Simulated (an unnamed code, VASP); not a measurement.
**One calculation of Co, two programs**

```
Co
1.0
    -1.34806    1.34806    1.34806
     1.34806   -1.34806    1.34806
     1.34806    1.34806   -1.34806
Co
1
Direct
  0.00000 0.00000 0.00000
```

Alike in both runs: task single point; functional LDA; k mesh 18 × 18 × 18; occupations fermi-dirac, width 0.05 eV; collinear spin.

|  | VASP | unnamed code |
| --- | --- | --- |
| version | VASP 6.6.1 | unnamed code |
| potentials or method | VASP PAW LDA potentials, release 64 (Co_sv) | plane waves (420 eV) with PAW, scalar-relativistic |
| plane-wave cutoff (eV) | 690 | 420 |
| valence electrons in the cell | 17 | 17 |

The unnamed code gave:

```
pressure (GPa)                                                : 12.0
net moment per atom (μB)                                      : 1.63
size of the moment on the site where the two differ most (μB) : 1.66
```

Question: What did VASP give for the same quantities?

Answer: Pressure (GPa): 10.7; net moment per atom (μB): 1.62; size of the moment on the site where the two differ most (μB): 1.63.

The unnamed code warns that its potentials were made for another functional, while VASP's fit it. LDA's correlation is that of Perdew and Zunger in VASP and of Perdew and Wang (1992) in the unnamed code. Site moments also hang on the region over which each program counts them.

Time and hardware:

|  | VASP | unnamed code |
| --- | --- | --- |
| wall time | not given | 3.3 s |
| run on | 1 core | 2 threads |
| processor | AMD EPYC 7R13 (Zen 3) | Intel Xeon 6975P-C (Granite Rapids) |
| launch command | `mpirun -np 1 vasp_std > vasp.out` | not recorded |

Each time is that of a single run on a host shared with other jobs, which can slow it. A run may also have computed things that aren't shown. The unnamed code was a development build. These times show the scale of the cost.
